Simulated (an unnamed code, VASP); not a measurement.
## One calculation of BaTiO3, two programs

```
Ba Ti O
1.0
     3.89527    0.00000    0.00000
     0.00000    2.77141    2.84801
     0.00000   -2.77141    2.84801
Ba Ti O
1 1 3
Direct
  0.00000 0.00441 0.00441
  0.50000 0.51358 0.51358
  0.00000 0.49471 0.49471
  0.50000 0.49543 0.98809
  0.50000 0.98809 0.49543
```

Change from the starting cell: strain -0.025 along x and y, +0.000 along z, atoms carried along.

Alike in both runs: task single point; functional r2SCAN; k mesh 6 × 6 × 6; occupations gaussian, width 0.05 eV; no spin polarisation; Hubbard terms Ti d U = 4.0 eV.

|  | VASP | unnamed code |
| --- | --- | --- |
| version | VASP 6.6.1 | unnamed code |
| potentials or method | VASP PAW PBE potentials, release 64 (Ba_sv, Ti_sv, O) | scalar-relativistic, plane waves, PAW |
| plane-wave cutoff (eV) | 520 | 500 |
| valence electrons in the cell | 40 | 40 |

|  | VASP | unnamed code | unnamed code less VASP |
| --- | --- | --- | --- |
| gap on the k mesh at the Fermi level (eV) | 2.90 | 2.91 | +0.007 |
| least direct gap on the mesh (eV) | 3.13 | 3.11 | -0.020 |
| pressure (GPa) | 14.8 | 10.1 | -4.63 |
| traceless stress, the component that is largest in VASP (GPa) | -4.87 | -4.62 | +0.252 |
| rms of the force components (eV/Å) | 0.323 | 0.121 | -0.2028 |

VASP's potentials were made for PBE, not for r2SCAN. The programs project onto different local orbitals, so the same U acts differently, and such runs can settle in different states. Atom by atom the forces differ by 0.206 eV/Å (rms over components).

Neither program's run includes spin-orbit coupling.

Cost of the runs:

|  | VASP | unnamed code |
| --- | --- | --- |
| wall time | not given | 5.7 s |
| run on | 1 core | 2 threads |
| processor | AMD EPYC 7R13 (Zen 3) | AMD EPYC 9R45 (Zen 5) |
| launch command | `mpirun -np 1 vasp_std > vasp.out` | `dft run input.yaml --threads 2 --pin off --max-ram 5120MiB --backend cpu --events-out ev --progress --plain --runs-dir out` |

Each run was timed once on a host shared with other jobs, which can slow it. A time includes anything else that the run computed. The unnamed code was a development build.
